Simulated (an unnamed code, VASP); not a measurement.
# GeW4: VASP beside the unnamed code

```xyz
5
Lattice="-2.8655 2.8655 2.8655 2.8655 -2.8655 2.8655 2.8655 2.8655 -2.8655" Properties=species:S:1:pos:R:3 pbc="T T T"
Ge    0.0000    0.0000    0.0000
W     1.4328    1.4328    1.4328
W    -1.4328    1.4328    1.4328
W     1.4328    1.4328   -1.4328
W     1.4328   -1.4328    1.4328
```

Change from the starting cell: species swapped into the GeF4 type (I-43m, No. 217).

Alike in both runs: task relaxation of cell and atoms; functional PBE; k mesh 10 × 10 × 10; occupations gaussian, width 0.1 eV; no spin polarisation.

|  | VASP | unnamed code |
| --- | --- | --- |
| version | VASP 6.6.1 | unnamed code |
| potentials or method | VASP PAW PBE potentials, release 64 (Ge_d, W_sv) | scalar-relativistic, plane waves, PAW |
| plane-wave cutoff (eV) | 600 | 420 |
| valence electrons in the cell | 70 | 70 |

```csv
,VASP,unnamed code,unnamed code less VASP
"gap on the k mesh at the Fermi level, each at its own relaxed structure (eV)",none,none,-
relaxed volume (Å³/atom),18.82,18.80,-0.028
relaxed length of the cell vector where the two differ most in proportion (Å),4.963,4.961,-0.0025
```

A gap of «none» marks a metal or a gap that the smearing closes.

Neither program's run includes spin-orbit coupling. Noted on VASP's run: the relaxation stopped at its first step, so nothing moved.

Time and hardware:

|  | VASP | unnamed code |
| --- | --- | --- |
| wall time | not given | 47 s |
| run on | 1 core | 1 thread |
| processor | Intel Xeon 6975P-C (Granite Rapids) | Arm Neoverse V1 |
| launch command | `mpirun -np 1 vasp_std > vasp.out` | `dft run input.yaml --threads 1 --pin off --max-ram 2560MiB --backend cpu --events-out ev --progress --plain --runs-dir out` |

Each run was timed once on a host shared with other jobs, which can slow it. The unnamed code's time covers its whole relaxation, of 4 steps. The unnamed code was a development build. These times show the scale of the cost.
